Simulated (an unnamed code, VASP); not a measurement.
Cd2SO: VASP beside the unnamed code

```
O Cd S
1.0
     3.87938    0.00000    0.00000
     0.00000    3.87938    0.00000
     0.00000    0.00000    5.23462
O Cd S
1 2 1
Cartesian
  0.0000 0.0000 0.0000
  0.0000 1.9397 4.1712
  1.9397 0.0000 1.0634
  1.9397 1.9397 2.6173
```

Alike in both runs: task single point; functional r2SCAN; k mesh 6 × 6 × 4; occupations fermi-dirac, width 0.02 eV; no spin polarisation.

```csv
,VASP,unnamed code
version,VASP 6.6.1,unnamed code
potentials or method,"VASP PAW PBE potentials, release 64 (O, Cd, S)","plane waves, PAW"
plane-wave cutoff (eV),520,500
valence electrons in the cell,36,52
```

```csv
,VASP,unnamed code,unnamed code less VASP
pressure (GPa),3.4,2.6,-0.84
rms of the force components (eV/Å),0.011,0.010,-0.0011
```

VASP's potentials were made for PBE, not for r2SCAN. VASP's potentials hold 36 valence electrons a cell and the unnamed code's 52, so a difference there can come from the potentials and not from the codes.

Cost of the runs:

|  | VASP | unnamed code |
| --- | --- | --- |
| wall time | not given | 8.2 s |
| run on | 1 core | 2 threads |
| processor | Intel Xeon 8259CL | Arm Neoverse V1 |
| launch command | `mpirun -np 1 vasp_std > vasp.out` | `dft run input.yaml --threads 2 --pin off --max-ram 2764MiB --backend cpu --events-out ev --progress --plain --runs-dir out` |

Each time is that of a single run on a shared host, so it is rough. A time includes anything else that the run computed. The unnamed code was a development build. These times show the scale of the cost.
